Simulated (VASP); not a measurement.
Runs of VASP 6.6.1 on MnO. The structure is that of space group Fm-3m (No. 225), or close to it. The cells are those of the table. 

| potentials or basis | spin | cell | k mesh | cutoff (eV) | second run | gap on the mesh (eV) | pressure (GPa) | moment (μB) |
| --- | --- | --- | --- | --- | --- | --- | --- | --- |
| VASP PAW PBE potentials, release 64 (Mn_pv, O) | collinear, ferromagnetic start | a = 3.205 Å, angles 60.0°, 2 atoms | 12 × 12 × 12 | 520 | - | 0.10 | (a) | 5.00 |
| VASP PAW PBE potentials, release 64 (Mn_pv, O) | collinear, ferromagnetic start | a = 3.205 Å, angles 60.0°, 2 atoms | 6 × 6 × 6 | 520 | - | 0.10 | -1.6 | 5.00 |
| VASP PAW PBE potentials, release 64 (Mn_sv, O) | collinear, ferromagnetic start | a = 3.205 Å, angles 60.0°, 2 atoms | 6 × 6 × 6 | 600 | valence_matched | 0.06 | -3.9 | 5.00 |
| VASP PAW PBE potentials, release 64 (Mn_sv, O) | collinear, ferromagnetic start | a = 3.205 Å, angles 60.0°, 2 atoms | 12 × 12 × 12 | 600 | valence_matched | - | -3.9 | 5.00 |
| VASP PAW PBE potentials, release 64 (Mn_pv, O) | collinear, ferromagnetic start | a = 3.153 Å, angles 60.0°, 2 atoms | 5 × 5 × 5 | 520 | - | (b) | 6.1 | 5.00 |
| VASP PAW PBE potentials, release 64 (Mn_pv, O) | off | a = 3.205 Å, angles 60.0°, 2 atoms | 12 × 12 × 12 | 520 | - | none | -30.7 | - |
| VASP PAW PBE potentials, release 64 (Mn_pv, O) | collinear, ferromagnetic start | a = 3.153 Å, angles 60.0°, 2 atoms | 12 × 12 × 12 | 520 | - | 0.19 | 6.1 | 5.00 |

Alike in all rows: task single point; level PBE+U; Mn d U = 3.9 eV; smearing gaussian 0.05 eV.

Q: Estimate the missing entries.

A: (a) -1.5; (b) 0.37.

Caveats: some runs use coarse meshes; a cell with one magnetic atom can't hold antiferromagnetic order, which such compounds often take (some runs); an odd number of electrons without spin polarisation forces a metal (some runs); a magnetic or distorted state may lie lower (some runs); U without spin polarisation on a metal has little footing (some runs).

A k mesh can miss the band edges.

A gap of «none» marks levels without a gap at the run's occupations.

The runs don't all hold the same shells in valence.

Run times: 7 timed runs behind this (PBE+U single point; inputs of 2 atoms) needed 9.7 s to 1.9 min of wall time each (median 25 s), on one MPI rank of various AMD EPYC and Intel Xeon processors. Launch command: `mpirun -np 1 vasp_std > vasp.out`. The hosts were shared with other jobs.
